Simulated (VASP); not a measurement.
A run of VASP 6.6.1:

The input INCAR:

```
PREC = Accurate ; ENCUT = 600
EDIFF = 1E-6 ; ISMEAR = 0
SIGMA = 0.1 ; LREAL = F
LASPH = T ; NELM = 200
ALGO = Normal ; ISIF = 2
LWAVE = F ; LCHARG = F
LMAXMIX = 4 ; LDAU = T
LDAUTYPE = 2 ; LDAUL = -1 2 -1
LDAUU = 0 1 0 ; LDAUJ = 0 0 0
LDAUPRINT = 1 ; GGA = PE
NBANDS = 43 ; GGA_COMPAT = F
```

The input KPOINTS:

```
regular mesh
0
Gamma
  8 8 8
```

Contents of POSCAR:

```
Sr3ZrO4
1.0
    5.0112276762      0.0000000000      0.0000000000
    0.0000000000      5.0112276762      0.0000000000
    0.0000000000      0.0000000000      5.0112276762
Sr Zr O
3 1 4
Direct
    0.0000000000      0.0000000000      0.5000000000
    0.0000000000      0.5000000000      0.0000000000
    0.5000000000      0.0000000000      0.0000000000
    0.5000000000      0.5000000000      0.5000000000
    0.0000000000      0.0000000000      0.0000000000
    0.5000000000      0.5000000000      0.0000000000
    0.5000000000      0.0000000000      0.5000000000
    0.0000000000      0.5000000000      0.5000000000
```

Potentials or basis: VASP PAW PBE potentials, release 64 (Sr_sv, Zr_sv, O).

Command:

```console
$ cat potpaw_PBE.64/Sr_sv/POTCAR potpaw_PBE.64/Zr_sv/POTCAR potpaw_PBE.64/O/POTCAR > POTCAR
$ mpirun -np 1 vasp_std > vasp.out
```

Hardware: 1 thread of Oxide Virtual Turin-like Processor (shared host).

Question: How long does it take, and how much memory?

Answer: It took 2.6 min on 1 thread of Oxide Virtual Turin-like Processor, on a shared host, peak memory 0.33 GiB. Counts: scf iterations 16, k points 35.
